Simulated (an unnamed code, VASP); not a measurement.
## One calculation of ZrRe, two programs

```xyz
2
Lattice="1.5724 0.9079 4.2771 -1.5724 0.9079 4.2771 0.0000 -1.8157 4.2771" Properties=species:S:1:pos:R:3 pbc="T T T"
Zr    0.0000    0.0000    0.0000
Re    0.0000    0.0000    6.4157
```

Alike in both runs: functional PBE; k mesh 6 × 6 × 6; occupations gaussian, width 0.1 eV; no spin polarisation.

The unnamed code relaxed the structure, and its values are those at the end. VASP's run is a single point on that final structure, the one shown.

|  | VASP | unnamed code |
| --- | --- | --- |
| version | VASP 6.6.1 | unnamed code |
| potentials or method | VASP PAW PBE potentials, release 64 (Zr_sv, Re) | scalar-relativistic, plane waves, PAW |
| plane-wave cutoff (eV) | 520 | 420 |
| valence electrons in the cell | 19 | 27 |

VASP gave:

| Quantity | Value |
| --- | --- |
| gap on the k mesh at the Fermi level (eV) | none |
| pressure (GPa) | 0.0 |

Problem. What did the unnamed code give for the same quantities?

Solution. gap on the k mesh at the Fermi level (eV): none; pressure (GPa): 0.1.

A gap of «none» marks a metal or a gap that the smearing closes. With one functional, cell and mesh, what is left measures potentials, basis and numerics. VASP's potentials hold 19 valence electrons a cell and the unnamed code's 27, so a difference there can come from the potentials and not from the codes.

The k mesh is coarse, so the values compare programs but aren't converged. Spin-orbit coupling is off throughout.

Run times:

|  | unnamed code | VASP |
| --- | --- | --- |
| wall time | 7 s | not given |
| run on | 1 thread | 1 core |
| processor | Intel Xeon 6975P-C (Granite Rapids) | Intel Xeon 6975P-C (Granite Rapids) |
| launch command | `dft run input.yaml --threads 1 --pin off --max-ram 2560MiB --backend cpu --events-out ev --progress --plain --runs-dir out` | `mpirun -np 1 vasp_std > vasp.out` |

Each time is that of a single run on a host shared with other jobs, which can slow it. The unnamed code's time covers its whole relaxation, of 10 steps. The unnamed code was a development build. These times show the scale of the cost.
